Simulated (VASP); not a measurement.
# Te3W (Pm-3m) in VASP: notebook

Te3W is run at these levels: PBE; tasks: single point, relaxation of cell and atoms.

Program: VASP 6.6.1. These are calculated values, not measurements. Logs are shortened: lines on timing, memory, paths and dates and some standing lists are left out, and cuts for length are marked.

## 1. The cell of the first run

The structure is cubic, space group Pm-3m (No. 221). Conventional cell: a = 4.572 Å, b = 4.572 Å, c = 4.572 Å, α = 90.00°, β = 90.00°, γ = 90.00°. Within 4.3 Å of Te (site symmetry 4/mmm) lie 8 Te at 3.23 Å and 4 W at 3.23 Å. Within 4.3 Å of W (site symmetry m-3m) lie 12 Te at 3.23 Å.

## 2. Single point, PBE

INCAR reads:

```
SYSTEM = Te3W
  PREC = Accurate
  ENCUT = 500
  EDIFF = 1E-6
  ISMEAR = 0
  SIGMA = 0.1
  LREAL = .False.
  LASPH = .True.
  NELM = 120
  ALGO = Normal
  ISIF = 2
  LWAVE = .False.
  LCHARG = .True.
  GGA = PE
  LELF = .True.
  LVHAR = .True.
  NBANDS = 24
  GGA_COMPAT = .False.
```

KPOINTS reads:

```
Automatic mesh
0
Gamma
  4 4 4
  0 0 0
```

POSCAR reads:

```
Te3W
1.0
    4.5718716949      0.0000000000      0.0000000000
    0.0000000000      4.5718716949      0.0000000000
    0.0000000000      0.0000000000      4.5718716949
Te W
3 1
Direct
    0.0000000000      0.5000000000      0.5000000000
    0.5000000000      0.0000000000      0.5000000000
    0.5000000000      0.5000000000      0.0000000000
    0.0000000000      0.0000000000      0.0000000000
```

Potentials or basis: VASP PAW PBE potentials, release 64 (Te, W_sv).

Command:

```bash
$ cat potpaw_PBE.64/Te/POTCAR potpaw_PBE.64/W_sv/POTCAR > POTCAR
$ mpirun -np 1 vasp_std > vasp.out
```

OUTCAR:

```text
SYSTEM = Te3W
   PREC = Accurate
   ENCUT = 500
   EDIFF = 1E-6
   ISMEAR = 0
   LREAL = .False.
   LASPH = .True.
   NELM = 120
   ISIF = 2
   GGA = PE

 ion  position               nearest neighbor table
   1  0.000  0.500  0.500-   2 3.23   3 3.23   4 3.23   3 3.23   4 3.23   2 3.23   4 3.23   4 3.23
                             2 3.23   3 3.23   3 3.23   2 3.23
   2  0.500  0.000  0.500-   1 3.23   3 3.23   4 3.23   3 3.23   4 3.23   1 3.23   3 3.23   3 3.23
                             1 3.23   4 3.23   4 3.23   1 3.23
   3  0.500  0.500  0.000-   1 3.23   2 3.23   4 3.23   1 3.23   2 3.23   2 3.23   4 3.23   2 3.23
                             1 3.23   4 3.23   1 3.23   4 3.23
   4  0.000  0.000  0.000-   1 3.23   2 3.23   3 3.23   1 3.23   2 3.23   1 3.23   3 3.23   1 3.23
                             2 3.23   3 3.23   2 3.23   3 3.23

  LATTYP: Found a simple cubic cell.
 ALAT       =     4.5718716949

  Lattice vectors:

 A1 = (   4.5718716949,   0.0000000000,   0.0000000000)
 A2 = (   0.0000000000,   4.5718716949,   0.0000000000)
 A3 = (   0.0000000000,   0.0000000000,   4.5718716949)

Analysis of symmetry for initial positions (statically):
=====================================================================
 Subroutine PRICEL returns:
 Original cell was already a primitive cell.

 Routine SETGRP: Setting up the symmetry group for a
 simple cubic supercell.

 Subroutine GETGRP returns: Found 48 space group operations
 (whereof 48 operations were pure point group operations)
 out of a pool of 48 trial point group operations.

The static configuration has the point symmetry O_h .

Analysis of symmetry for dynamics (positions and initial velocities):
=====================================================================
 Subroutine PRICEL returns:
 Original cell was already a primitive cell.

 Routine SETGRP: Setting up the symmetry group for a
 simple cubic supercell.

 Subroutine GETGRP returns: Found 48 space group operations
 (whereof 48 operations were pure point group operations)
 out of a pool of 48 trial point group operations.

The dynamic configuration has the point symmetry O_h .

 Subroutine INISYM returns: Found 48 space group operations
 (whereof 48 operations are pure point group operations),
 and found     1 'primitive' translations

----------------------------------------------------------------------------------------

                                     Primitive cell

  volume of cell :      95.5613

  direct lattice vectors                    reciprocal lattice vectors
     4.571871695  0.000000000  0.000000000     0.218728798  0.000000000  0.000000000
     0.000000000  4.571871695  0.000000000     0.000000000  0.218728798  0.000000000
     0.000000000  0.000000000  4.571871695     0.000000000  0.000000000  0.218728798
[... 79 lines left out ...]
   ISIF   =      2    stress and relaxation
   ISYM   =      2    0-nonsym 1-usesym 2-fastsym
   POTIM  = 0.5000    time-step for ionic-motion
   TEBEG  =    0.0;   TEEND  =   0.0 temperature during run
   PSTRESS=    0.0 pullay stress
   NELECT =      32.0000    total number of electrons
   NUPDOWN=      -1.0000    fix difference up-down
   EMIN   =  10.00;   EMAX   =-10.00  energy-range for DOS
   EFERMI =   0.00;   METHOD = LEGACY
   ISMEAR =     0;   SIGMA  =   0.10  broadening in eV -4-tet -1-fermi 0-gaus
   EFERMI_NEDOS =   21; number of points for ismear=-14 and -15
   IALGO  =     38    algorithm
   IMIX   =      4    mixing-type and parameters
     AMIX     =   0.40;   BMIX     =  1.00
     AMIX_MAG =   1.60;   BMIX_MAG =  1.00
  volume/ion in A,a.u.               =      23.89       161.22
  Fermi-wavevector in a.u.,A,eV,Ry     =   1.136835  2.148307 17.584087  1.292394
  Thomas-Fermi vector in A             =   2.273540
   LORBIT       =      0    0 simple, 1 ext, 2 COOP (PROOUT), +10 PAW based schemes
   GGA     = PE    functional components
   LHFCALC =     F    Hartree Fock is set to
   AEXX    =    0.0000 exact exchange contribution
   IVDW    =     0    specifies the selected vdW correction
   LEPSILON=     F    determine dielectric tensor
   LRPA    =     F    only Hartree local field effects (RPA)
 non-spin polarized calculation
 Gauss-broadening in eV      SIGMA  =   0.10
  energy-cutoff  :      500.00
  volume of cell :       95.56
 maximum number of plane-waves:      2469
 NGX is ok and might be reduce to    36

 number of electron      32.0000002 magnetization

 Free energy of the ion-electron system (eV)
  ---------------------------------------------------
  ext. energy  EPLUGINS =         0.00000000
  ---------------------------------------------------
  free energy    TOTEN  =       -17.25734356 eV

  energy without entropy =      -17.22165579  energy(sigma->0) =      -17.23949967

 E-fermi :   9.8688     XC(G=0): -11.0056

 val. band max:        9.8618054249   @ k =   0.2500   0.2500   0.2500
 cond. band min:       9.9255524446   @ k =   0.2500   0.0000   0.0000
 fundamental gap:      0.0637470197
 Fermi energy:         9.8687946333

 k-point     1 :       0.0000    0.0000    0.0000
  band No.  band energies     occupation
      1     -64.5028      2.00000
      2     -28.6651      2.00000
      3     -28.6651      2.00000
      4     -28.6651      2.00000
      5      -5.1350      2.00000
      6      -0.5033      2.00000
[... 259 lines left out ...]
     23      17.6801      0.00000
     24      17.6801      0.00000

------------------------ aborting loop because EDIFF is reached ----------------------------------------

  FORCE on cell =-STRESS in cart. coord.  units (eV):
  Direction    XX          YY          ZZ          XY          YZ          ZX
  --------------------------------------------------------------------------------------
  -------------------------------------------------------------------------------------
  Total        0.0640578      0.0640578      0.0640578     -0.0000000      0.0000000     -0.0000000
  in kB        1.0739911      1.0739911      1.0739911     -0.0000000      0.0000000     -0.0000000
  external PRESSURE =       1.0739911 kB  Pullay stress =       0.0000000 kB

 VOLUME and BASIS-vectors are now :
 -----------------------------------------------------------------------------
  energy-cutoff  :      500.00
  volume of cell :       95.56
      direct lattice vectors                 reciprocal lattice vectors
     4.571871695  0.000000000  0.000000000     0.218728798  0.000000000  0.000000000
     0.000000000  4.571871695  0.000000000     0.000000000  0.218728798  0.000000000
     0.000000000  0.000000000  4.571871695     0.000000000  0.000000000  0.218728798

 POSITION                                       TOTAL-FORCE (eV/Angst)
 -----------------------------------------------------------------------------------
      0.00000      2.28594      2.28594         0.000000      0.000000      0.000000
      2.28594      0.00000      2.28594         0.000000      0.000000      0.000000
      2.28594      2.28594      0.00000         0.000000      0.000000      0.000000
      0.00000      0.00000      0.00000         0.000000      0.000000      0.000000
 -----------------------------------------------------------------------------------
    total drift:                                0.000000     -0.000000     -0.000000

  FREE ENERGIE OF THE ION-ELECTRON SYSTEM (eV)
  ---------------------------------------------------
  free  energy   TOTEN  =       -17.2573435556 eV

  energy  without entropy=      -17.2216557850  energy(sigma->0) =      -17.23949967
```

stdout:

```text
POSCAR found type information on POSCAR TeW
 POSCAR found :  2 types and       4 ions
 scaLAPACK will be used
 LDA part: xc-table for (Slater+PW92), standard interpolation
 POSCAR, INCAR and KPOINTS ok, starting setup
 FFT: planning ... GRIDC
 FFT: planning ... GRID_SOFT
 FFT: planning ... GRID
 WAVECAR not read
 entering main loop
```

Run time: 11 s. Hardware: 1 thread of Intel Xeon 6975P-C (Granite Rapids), shared host; peak memory 0.21 GiB.

What came out:

| Item | Value |
| --- | --- |
| Free energy | -17.2573 eV |
| Pressure | 0.1 GPa |
| Band gap on the k mesh | zero (bands 16 and 17 overlap by 1.13 eV) |

Caveat: spin-orbit coupling is left out, which moves the levels of the heavy elements.

## 3. Relaxation of cell and atoms, PBE

This run uses another cell than the first one, of 28.03 Å³/atom.

INCAR reads:

```
SYSTEM = Te3W
PREC = Accurate
ENCUT = 500
EDIFF = 1E-7
ISMEAR = 0
SIGMA = 0.1
LREAL = .FALSE.
LASPH = .TRUE.
NELM = 120
ALGO = Normal
ISIF = 3
LWAVE = .FALSE.
LCHARG = .FALSE.
GGA = PE
IBRION = 2
NSW = 90
EDIFFG = -0.04
GGA_COMPAT = .FALSE.
NELMIN = 4
```

KPOINTS reads:

```
regular mesh
0
G
  4 4 4
  0 0 0
```

POSCAR reads:

```
Te3W
1.0
    4.8217426530      0.0000000000      0.0000000000
    0.0000000000      4.8217426530      0.0000000000
    0.0000000000      0.0000000000      4.8217426530
Te W
3 1
Direct
    0.0000000000      0.5000000000      0.5000000000
    0.5000000000      0.0000000000      0.5000000000
    0.5000000000      0.5000000000      0.0000000000
    0.0000000000      0.0000000000      0.0000000000
```

Potentials or basis: VASP PAW PBE potentials, release 64 (Te, W_sv).

Command:

```bash
$ cat potpaw_PBE.64/Te/POTCAR potpaw_PBE.64/W_sv/POTCAR > POTCAR
$ mpirun -np 1 vasp_std > vasp.out
```

OUTCAR:

```text
SYSTEM = Te3W
   PREC = Accurate
   ENCUT = 500
   EDIFF = 1E-7
   ISMEAR = 0
   LREAL = .FALSE.
   LASPH = .TRUE.
   NELM = 120
   ISIF = 3
   GGA = PE
   IBRION = 2
   NSW = 90
   EDIFFG = -0.04
   NELMIN = 4

 ion  position               nearest neighbor table
   1  0.000  0.500  0.500-   2 3.41   3 3.41   4 3.41   3 3.41   4 3.41   2 3.41   4 3.41   4 3.41
                             2 3.41   3 3.41   3 3.41   2 3.41
   2  0.500  0.000  0.500-   1 3.41   3 3.41   4 3.41   3 3.41   4 3.41   1 3.41   3 3.41   3 3.41
                             1 3.41   4 3.41   4 3.41   1 3.41
   3  0.500  0.500  0.000-   1 3.41   2 3.41   4 3.41   1 3.41   2 3.41   2 3.41   4 3.41   2 3.41
                             1 3.41   4 3.41   1 3.41   4 3.41
   4  0.000  0.000  0.000-   1 3.41   2 3.41   3 3.41   1 3.41   2 3.41   1 3.41   3 3.41   1 3.41
                             2 3.41   3 3.41   2 3.41   3 3.41

  LATTYP: Found a simple cubic cell.
 ALAT       =     4.8217426530

  Lattice vectors:

 A1 = (   4.8217426530,   0.0000000000,   0.0000000000)
 A2 = (   0.0000000000,   4.8217426530,   0.0000000000)
 A3 = (   0.0000000000,   0.0000000000,   4.8217426530)

Analysis of symmetry for initial positions (statically):
=====================================================================
 Subroutine PRICEL returns:
 Original cell was already a primitive cell.

 Routine SETGRP: Setting up the symmetry group for a
 simple cubic supercell.

[... 164 lines left out ...]
  -------------------------------------------------------------------------------------
  Total       -6.1612531     -6.1612531     -6.1612531      0.0000000      0.0000000      0.0000000
  in kB      -88.0577433    -88.0577433    -88.0577433      0.0000000      0.0000000      0.0000000
  external PRESSURE =     -88.0577433 kB  Pullay stress =       0.0000000 kB
[... 25 lines left out ...]
--------------------------------------- Ionic step        2  -------------------------------------------

 number of electron      31.9999998 magnetization

 E-fermi :  10.9590     XC(G=0): -11.3524

 val. band max:       10.9061792690   @ k =   0.5000   0.5000   0.5000
 cond. band min:      10.9967124327   @ k =   0.2500   0.2500   0.2500
 fundamental gap:      0.0905331637
 Fermi energy:        10.9589578284

 k-point     1 :       0.0000    0.0000    0.0000
  band No.  band energies     occupation
      1     -63.3055      2.00000
      2     -27.4935      2.00000
      3     -27.4935      2.00000
      4     -27.4935      2.00000
      5      -4.7048      2.00000
      6       0.5149      2.00000
[... 256 lines left out ...]
--------------------------------------- Ionic step        3  -------------------------------------------

 number of electron      32.0000002 magnetization

 Free energy of the ion-electron system (eV)
  ---------------------------------------------------
  ext. energy  EPLUGINS =         0.00000000
  ---------------------------------------------------
  free energy    TOTEN  =       -17.25924418 eV

  energy without entropy =      -17.22340925  energy(sigma->0) =      -17.24132671

 E-fermi :   9.8450     XC(G=0): -10.9980

 val. band max:        9.8371774469   @ k =   0.2500   0.2500   0.2500
 cond. band min:       9.9012444921   @ k =   0.2500   0.0000   0.0000
 fundamental gap:      0.0640670452
 Fermi energy:         9.8450498784

 k-point     1 :       0.0000    0.0000    0.0000
  band No.  band energies     occupation
      1     -64.5289      2.00000
      2     -28.6907      2.00000
      3     -28.6907      2.00000
      4     -28.6907      2.00000
      5      -5.1445      2.00000
      6      -0.5255      2.00000
[... 250 lines left out ...]
  FREE ENERGIE OF THE ION-ELECTRON SYSTEM (eV)
  ---------------------------------------------------
  free  energy   TOTEN  =       -17.2592441752 eV

  energy  without entropy=      -17.2234092517  energy(sigma->0) =      -17.24132671

 reached required accuracy - stopping structural energy minimisation
```

OSZICAR:

```text
N       E                     dE             d eps       ncg     rms          rms(c)
DAV:   1     0.199501652120E+03    0.19950E+03   -0.13770E+04   416   0.140E+03
DAV:   2    -0.404642043994E+01   -0.20355E+03   -0.19711E+03   484   0.315E+02
DAV:   3    -0.172343900953E+02   -0.13188E+02   -0.12434E+02   480   0.665E+01
[... 37 lines left out ...]
DAV:   7    -0.172592363776E+02   -0.67675E-04   -0.34908E-04   524   0.119E-01    0.320E-01
DAV:   8    -0.172592426263E+02   -0.62487E-05   -0.13886E-05   512   0.248E-02    0.142E-01
DAV:   9    -0.172592437394E+02   -0.11131E-05   -0.83724E-06   488   0.148E-02    0.335E-02
DAV:  10    -0.172592442536E+02   -0.51416E-06   -0.79769E-07   464   0.456E-03    0.329E-03
DAV:  11    -0.172592441752E+02    0.78406E-07   -0.10503E-07   256   0.162E-03
   3 F= -.17259244E+02 E0= -.17241327E+02  d E =-.521567E+00
```

CONTCAR:

```text
Te3W
   1.00000000000000
     4.5743223789411518    0.0000000000000000    0.0000000000000000
     0.0000000000000000    4.5743223789411518    0.0000000000000000
     0.0000000000000000    0.0000000000000000    4.5743223789411518
  Te              W
     3     1
Direct
     0.0000000000000000    0.5000000000000000    0.5000000000000000
     0.5000000000000000    0.0000000000000000    0.5000000000000000
     0.5000000000000000    0.5000000000000000    0.0000000000000000
     0.0000000000000000    0.0000000000000000    0.0000000000000000

  0.00000000E+00  0.00000000E+00  0.00000000E+00
  0.00000000E+00  0.00000000E+00  0.00000000E+00
  0.00000000E+00  0.00000000E+00  0.00000000E+00
  0.00000000E+00  0.00000000E+00  0.00000000E+00
```

Run time: 29 s. Hardware: 1 thread of Intel Xeon 6975P-C (Granite Rapids), shared host; peak memory 0.22 GiB.

What came out:

```
Free energy                           : -17.2592 eV
Relaxed volume                        : 23.93 Å³/atom
Relaxed cell                          : a = 4.574 Å, b = 4.574 Å, c = 4.574 Å, α = 90.00°, β = 90.00°, γ = 90.00°
Space group after relaxing (to 0.1 Å) : Pm-3m (No. 221)
Energy gained by relaxing             : 130.4 meV/atom
Ionic steps                           : 3
Pressure after relaxing               : 0.0 GPa
Band gap on the k mesh                : zero (bands 16 and 17 overlap by 1.12 eV)
```

The path:
| step | energy change (eV) | largest force (eV/Å) | pressure (GPa) | volume (Å³) |
| --- | --- | --- | --- | --- |
| 1 | 0.0000 | 0.0000 | -8.81 | 112.10 |
| 2 | -0.3877 | 0.0000 | 6.79 | 88.92 |
| 3 | -0.5216 | 0.0000 | -0.02 | 95.72 |

Final structure:
```xyz
4
Lattice="4.5743 0.0000 0.0000 0.0000 4.5743 0.0000 0.0000 0.0000 4.5743" Properties=species:S:1:pos:R:3 pbc="T T T"
Te    0.0000    2.2872    2.2872
Te    2.2872    0.0000    2.2872
Te    2.2872    2.2872    0.0000
W     0.0000    0.0000    0.0000
```

Caveat: spin-orbit coupling is left out, which moves the levels of the heavy elements.

The gap in the log of VASP goes by the Fermi energy; the results here count the filled bands.